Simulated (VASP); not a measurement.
Here is a VASP 6.6.1 calculation.

File POSCAR:

```
SnO2
1.0
    4.1544795227      0.0000000000      0.0000000000
    0.0000000000      4.1544795227      0.0000000000
    0.0000000000      0.0000000000      3.0252202186
Sn O
2 4
Direct
    0.0000000000      0.0000000000      0.0000000000
    0.5000000000      0.5000000000      0.5000000000
    0.3076595518      0.3076595518      0.0000000000
    0.6923404482      0.6923404482      0.0000000000
    0.8076595518      0.1923404482      0.5000000000
    0.1923404482      0.8076595518      0.5000000000
```

INCAR.step1

```
SYSTEM = SnO2
PREC = Accurate ; ENCUT = 520
ISMEAR = -1 ; SIGMA = 0.05
LREAL = .FALSE. ; LASPH = .TRUE.
NELM = 100 ; NBANDS = 35
GGA = PE ; ALGO = Normal
EDIFF = 1E-4 ; LWAVE = .TRUE.
LCHARG = .FALSE.
```

The input INCAR.step2:

```
SYSTEM = SnO2
PREC = Accurate ; ENCUT = 520
EDIFF = 1E-7 ; ISMEAR = -1
SIGMA = 0.05 ; LREAL = .FALSE.
LASPH = .TRUE. ; NELM = 100
ALGO = Normal ; ISIF = 2
LWAVE = .FALSE. ; LCHARG = .TRUE.
METAGGA = R2SCAN ; LMIXTAU = .TRUE.
LELF = .TRUE. ; LVHAR = .TRUE.
NBANDS = 35 ; ISTART = 1
```

KPOINTS

```
regular mesh
0
G
  7 7 10
  0 0 0
```

Potentials or basis: VASP PAW PBE potentials, release 64 (Sn_d, O).

The run is started by

```sh
$ cat potpaw_PBE.64/Sn_d/POTCAR potpaw_PBE.64/O/POTCAR > POTCAR
$ cp INCAR.step1 INCAR
$ mpirun -np 1 vasp_std > vasp.out
$ cp INCAR.step2 INCAR
$ mpirun -np 1 vasp_std > vasp.out
```

Question: Estimate the band gap on the k mesh.

Answer: 5.89 eV (least direct gap 6.22 eV).

Question: Estimate the pressure.

Answer: 147.0 GPa.

Question: What does it give for the largest force?

Answer: 0.055 eV/Å.

Forces on the atoms (eV/Å):
```
Sn   0.000  0.000  0.000
Sn   0.000  0.000  0.000
O   -0.039 -0.039  0.000
O    0.039  0.039  0.000
O   -0.039  0.039  0.000
O    0.039 -0.039  0.000
```

Caveat: the cell stands under pressure; the PAW data sets were made with another functional, which shifts forces and pressure a little; spin-orbit coupling is left out, which moves the levels of the heavy elements. A k mesh can miss the band edges.

Run time: the r2SCAN single point behind this (6 atoms in its input) needed 3.7 min of wall time on one MPI rank of AMD EPYC 9R45 (Zen 5). The host was shared with other jobs.
